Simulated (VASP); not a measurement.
# Co (Pm-3n) in VASP: notebook, part 2 of 2

VASP 6.6.1. The steps go on from the part before.

## (3) Single point, r2SCAN

Contents of POSCAR:

```
Co
1.0
    4.3408373927      0.0000000000      0.0000000000
    0.0000000000      4.3408373927      0.0000000000
    0.0000000000      0.0000000000      4.3408373927
Co
8
Direct
    0.0000000000      0.0000000000      1.0000000000
    0.5000000000      0.5000000000      0.5000000000
    0.2500000000      1.0000000000      0.5000000000
    0.7500000000      0.0000000000      0.5000000000
    0.5000000000      0.2500000000      0.0000000000
    0.5000000000      0.7500000000      1.0000000000
    1.0000000000      0.5000000000      0.2500000000
    1.0000000000      0.5000000000      0.7500000000
```

Contents of INCAR.step1:

```
SYSTEM = Co
PREC = Accurate ; ENCUT = 520
ISMEAR = -1 ; SIGMA = 0.1
LREAL = .FALSE. ; LASPH = .TRUE.
NELM = 80 ; NBANDS = 46
GGA = PE ; ALGO = Normal
EDIFF = 1E-4 ; LWAVE = .TRUE.
LCHARG = .FALSE.
```

Contents of INCAR.step2:

```
SYSTEM = Co
PREC = Accurate ; ENCUT = 520
EDIFF = 1E-6 ; ISMEAR = -1
SIGMA = 0.1 ; LREAL = .FALSE.
LASPH = .TRUE. ; NELM = 80
ALGO = Normal ; ISIF = 2
LWAVE = .FALSE. ; LCHARG = .TRUE.
METAGGA = R2SCAN ; LMIXTAU = .TRUE.
LELF = .TRUE. ; LVHAR = .TRUE.
NBANDS = 46 ; ISTART = 1
```

Contents of KPOINTS:

```
Automatic mesh
0
G
  8 8 8
  0 0 0
```

Potentials or basis: VASP PAW PBE potentials, release 64 (Co).

Command:

```
> cat potpaw_PBE.64/Co/POTCAR > POTCAR
> cp INCAR.step1 INCAR
> mpirun -np 1 vasp_std > vasp.out
> cp INCAR.step2 INCAR
> mpirun -np 1 vasp_std > vasp.out
```

OUTCAR:

```text
SYSTEM = Co
   PREC = Accurate
   ENCUT = 520
   EDIFF = 1E-6
   ISMEAR = -1
   LREAL = .FALSE.
   LASPH = .TRUE.
   NELM = 80
   ISIF = 2
   METAGGA = R2SCAN
   ISTART = 1

 ion  position               nearest neighbor table
   1  0.000  0.000  0.000-   3 2.43   4 2.43   5 2.43   6 2.43   7 2.43   8 2.43   3 2.43   4 2.43
                             7 2.43   8 2.43   5 2.43   6 2.43
   2  0.500  0.500  0.500-   3 2.43   4 2.43   5 2.43   6 2.43   7 2.43   8 2.43   5 2.43   6 2.43
                             3 2.43   4 2.43   7 2.43   8 2.43
   3  0.250  0.000  0.500-   4 2.17   4 2.17   1 2.43   1 2.43   2 2.43   2 2.43   8 2.66   5 2.66
                             5 2.66   6 2.66   6 2.66   7 2.66   8 2.66   7 2.66
   4  0.750  0.000  0.500-   3 2.17   3 2.17   1 2.43   1 2.43   2 2.43   2 2.43   8 2.66   5 2.66
                             5 2.66   6 2.66   6 2.66   7 2.66   8 2.66   7 2.66
   5  0.500  0.250  0.000-   6 2.17   6 2.17   1 2.43   2 2.43   2 2.43   1 2.43   8 2.66   4 2.66
                             3 2.66   4 2.66   3 2.66   7 2.66   7 2.66   8 2.66
   6  0.500  0.750  0.000-   5 2.17   5 2.17   1 2.43   2 2.43   2 2.43   1 2.43   8 2.66   4 2.66
                             3 2.66   4 2.66   3 2.66   7 2.66   7 2.66   8 2.66
   7  0.000  0.500  0.250-   8 2.17   8 2.17   1 2.43   2 2.43   1 2.43   2 2.43   3 2.66   4 2.66
                             5 2.66   3 2.66   4 2.66   6 2.66   5 2.66   6 2.66
   8  0.000  0.500  0.750-   7 2.17   7 2.17   1 2.43   2 2.43   1 2.43   2 2.43   3 2.66   4 2.66
                             5 2.66   3 2.66   4 2.66   6 2.66   5 2.66   6 2.66

  LATTYP: Found a simple cubic cell.
 ALAT       =     4.3408373927

  Lattice vectors:

 A1 = (   4.3408373927,   0.0000000000,   0.0000000000)
 A2 = (   0.0000000000,   4.3408373927,   0.0000000000)
 A3 = (   0.0000000000,   0.0000000000,   4.3408373927)

Analysis of symmetry for initial positions (statically):
=====================================================================
 Subroutine PRICEL returns:
 Original cell was already a primitive cell.

 Routine SETGRP: Setting up the symmetry group for a
 simple cubic supercell.

 Subroutine GETGRP returns: Found 48 space group operations
 (whereof 24 operations were pure point group operations)
 out of a pool of 48 trial point group operations.

The static configuration has the point symmetry T_h .
 The point group associated with its full space group is O_h .

Analysis of symmetry for dynamics (positions and initial velocities):
=====================================================================
 Subroutine PRICEL returns:
 Original cell was already a primitive cell.

 Routine SETGRP: Setting up the symmetry group for a
 simple cubic supercell.

 Subroutine GETGRP returns: Found 48 space group operations
 (whereof 24 operations were pure point group operations)
 out of a pool of 48 trial point group operations.

The dynamic configuration has the point symmetry T_h .
 The point group associated with its full space group is O_h .

 Subroutine INISYM returns: Found 48 space group operations
 (whereof 24 operations are pure point group operations),
 and found     1 'primitive' translations

----------------------------------------------------------------------------------------

                                     Primitive cell

  volume of cell :      81.7938

  direct lattice vectors                    reciprocal lattice vectors
[... 79 lines left out ...]
  0.500000  0.375000  0.125000     24.000000
 [... further k-points ...]
   k-points           NKPTS =     35   k-points in BZ     NKDIM =     35   number of bands    NBANDS=     46
   number of dos      NEDOS =    301   number of ions     NIONS =      8
   total plane-waves  NPLWV =  32768
   dimension x,y,z NGX =    32 NGY =   32 NGZ =   32
   dimension x,y,z NGXF=    64 NGYF=   64 NGZF=   64
   ions per type =               8
   NGX,Y,Z   is equivalent  to a cutoff of  12.26, 12.26, 12.26 a.u.
   NGXF,Y,Z  is equivalent  to a cutoff of  24.51, 24.51, 24.51 a.u.
 SYSTEM =  Co
   PREC   = accura    normal or accurate (medium, high low for compatibility)
   ISTART =      1    job   : 0-new  1-cont  2-samecut
   ICHARG =      0    charge: 1-file 2-atom 10-const
   ISPIN  =      1    spin polarized calculation?
   LNONCOLLINEAR =      F non collinear calculations
   LSORBIT =      F    spin-orbit coupling
   LASPH  =      T    aspherical Exc in radial PAW
   ENCUT  =  520.0 eV  38.22 Ry    6.18 a.u.   8.07  8.07  8.07*2*pi/ulx,y,z
   NELM   =     80;   NELMIN=  2; NELMDL=  0     # of ELM steps
   EDIFF  = 0.1E-05   stopping-criterion for ELM
   LREAL  =      F    real-space projection
   EDIFFG = 0.1E-04   stopping-criterion for IOM
   NSW    =      0    number of steps for IOM
   IBRION =     -1    ionic relax: 0-MD 1-quasi-New 2-CG
   NFREE  =      0    steps in history (QN), initial steepest desc. (CG)
   ISIF   =      2    stress and relaxation
   ISYM   =      2    0-nonsym 1-usesym 2-fastsym
   POTIM  = 0.5000    time-step for ionic-motion
   TEBEG  =    0.0;   TEEND  =   0.0 temperature during run
   PSTRESS=    0.0 pullay stress
   NELECT =      72.0000    total number of electrons
   NUPDOWN=      -1.0000    fix difference up-down
   EMIN   =  10.00;   EMAX   =-10.00  energy-range for DOS
   EFERMI =   0.00;   METHOD = LEGACY
   ISMEAR =    -1;   SIGMA  =   0.10  broadening in eV -4-tet -1-fermi 0-gaus
   EFERMI_NEDOS =   21; number of points for ismear=-14 and -15
   IALGO  =     38    algorithm
   IMIX   =      4    mixing-type and parameters
     AMIX     =   0.40;   BMIX     =  1.00
     AMIX_MAG =   1.60;   BMIX_MAG =  1.00
  volume/ion in A,a.u.               =      10.22        69.00
  Fermi-wavevector in a.u.,A,eV,Ry     =   1.568961  2.964906 33.492626  2.461639
  Thomas-Fermi vector in A             =   2.670914
   LORBIT       =      0    0 simple, 1 ext, 2 COOP (PROOUT), +10 PAW based schemes
   METAGGA = R2SCAN    functional components
   LHFCALC =     F    Hartree Fock is set to
   AEXX    =    0.0000 exact exchange contribution
   IVDW    =     0    specifies the selected vdW correction
   LEPSILON=     F    determine dielectric tensor
   LRPA    =     F    only Hartree local field effects (RPA)
 non-spin polarized calculation
  energy-cutoff  :      520.00
  volume of cell :       81.79
 maximum number of plane-waves:      2272
   NGX = 17   NGY = 17   NGZ = 17

 number of electron      72.0000008 magnetization

 Free energy of the ion-electron system (eV)
  ---------------------------------------------------
  ext. energy  EPLUGINS =         0.00000000
  ---------------------------------------------------
  free energy    TOTEN  =      -100.56834865 eV

  energy without entropy =      -99.79998703  energy(sigma->0) =     -100.18416784

 E-fermi :  10.8962     XC(G=0): -14.9936

 val. band max:       10.8945201898   @ k =   0.2500   0.2500   0.0000
 cond. band min:      10.8964633343   @ k =   0.5000   0.5000   0.2500
 fundamental gap:      0.0019431445
 Fermi energy:        10.8961869697

 k-point     1 :       0.0000    0.0000    0.0000
  band No.  band energies     occupation
      1       1.2689      2.00000
      2       5.7085      2.00000
      3       5.7085      2.00000
      4       6.5050      2.00000
      5       6.8173      2.00000
      6       6.8173      2.00000
[... 1165 lines left out ...]
     45      13.4514      0.00000
     46      14.5873      0.00000

 [... further k-points ...]

------------------------ aborting loop because EDIFF is reached ----------------------------------------

  FORCE on cell =-STRESS in cart. coord.  units (eV):
  Direction    XX          YY          ZZ          XY          YZ          ZX
  --------------------------------------------------------------------------------------
  -------------------------------------------------------------------------------------
  Total        0.1511010      0.1511010      0.1511010     -0.0000000     -0.0000000     -0.0000000
  in kB        2.9597667      2.9597667      2.9597667     -0.0000000     -0.0000000     -0.0000000
  external PRESSURE =       2.9597667 kB  Pullay stress =       0.0000000 kB

 VOLUME and BASIS-vectors are now :
 -----------------------------------------------------------------------------
  energy-cutoff  :      520.00
  volume of cell :       81.79
      direct lattice vectors                 reciprocal lattice vectors
     4.340837393  0.000000000  0.000000000     0.230370297  0.000000000  0.000000000
     0.000000000  4.340837393  0.000000000     0.000000000  0.230370297  0.000000000
     0.000000000  0.000000000  4.340837393     0.000000000  0.000000000  0.230370297

 POSITION                                       TOTAL-FORCE (eV/Angst)
 -----------------------------------------------------------------------------------
      0.00000      0.00000      0.00000         0.000000      0.000000     -0.000000
      2.17042      2.17042      2.17042         0.000000      0.000000     -0.000000
      1.08521      0.00000      2.17042         0.000000     -0.000000      0.000000
      3.25563      0.00000      2.17042        -0.000000     -0.000000      0.000000
      2.17042      1.08521      0.00000        -0.000000      0.000000     -0.000000
      2.17042      3.25563      0.00000        -0.000000      0.000000     -0.000000
      0.00000      2.17042      1.08521        -0.000000      0.000000     -0.000000
      0.00000      2.17042      3.25563         0.000000     -0.000000     -0.000000
 -----------------------------------------------------------------------------------
    total drift:                                0.000000     -0.000000      0.000000

  FREE ENERGIE OF THE ION-ELECTRON SYSTEM (eV)
  ---------------------------------------------------
  free  energy   TOTEN  =      -100.5683486541 eV

  energy  without entropy=      -99.7999870274  energy(sigma->0) =     -100.18416784
```

Wall time 8.5 min (1 thread of Intel Xeon 8259CL, shared host); peak memory 0.24 GiB.

Results:

```
Free energy            : -100.5683 eV
Pressure               : 0.3 GPa
Band gap on the k mesh : zero (bands 36 and 37 overlap by 0.27 eV)
```

Levels at points of the mesh, in eV from the Fermi level:
| k point | band 34 | band 35 | band 36 | band 37 | band 38 | band 39 |
| --- | --- | --- | --- | --- | --- | --- |
| (0.00, 0.00, 0.00) | -0.19 | -0.19 | 0.13 | 0.13 | 0.13 | 0.38 |
| (0.50, 0.00, 0.00) | -0.13 | -0.12 | -0.12 | -0.04 | -0.04 | 0.36 |
| (0.50, 0.50, 0.00) | -0.34 | -0.09 | -0.09 | 0.01 | 0.20 | 0.21 |
| (0.50, 0.50, 0.50) | -0.03 | -0.03 | -0.03 | 0.04 | 0.04 | 0.04 |

Caveat: the PAW data sets were made with another functional, which shifts forces and pressure a little; the run has no spin polarisation.
